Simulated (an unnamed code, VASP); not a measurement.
**One calculation of TaSi, two programs**

```
CELL_PARAMETERS angstrom
4.20220 0.00000 0.00000
-2.10110 3.63921 0.00000
0.00000 0.00000 6.84959
ATOMIC_POSITIONS crystal
Ta 0.33333 0.66667 0.00000
Ta 0.66667 0.33333 0.50000
Si 0.33333 0.66667 0.37600
Si 0.66667 0.33333 0.87600
```

Alike in both runs: task relaxation of cell and atoms; functional PBE; k mesh 10 × 10 × 6; occupations fermi-dirac, width 0.03 eV; no spin polarisation.

|  | VASP | unnamed code |
| --- | --- | --- |
| version | VASP 6.6.1 | unnamed code |
| potentials or method | VASP PAW PBE potentials, release 64 (Ta_pv, Si) | PAW with the unnamed code's default frozen-core files, scalar-relativistic |
| plane-wave cutoff (eV) | 600 | 420 |
| valence electrons in the cell | 30 | 34 |

|  | VASP | unnamed code | unnamed code less VASP |
| --- | --- | --- | --- |
| relaxed volume (Å³/atom) | 20.96 | 20.94 | -0.016 |
| relaxed cell length with the largest relative difference (Å) | 4.992 | 4.991 | -0.0014 |

VASP's potentials hold 30 valence electrons a cell and the unnamed code's 34, so a difference there can come from the potentials and not from the codes.

Spin-orbit coupling is off throughout. Noted on VASP's run: the volume moved by over 15 %.
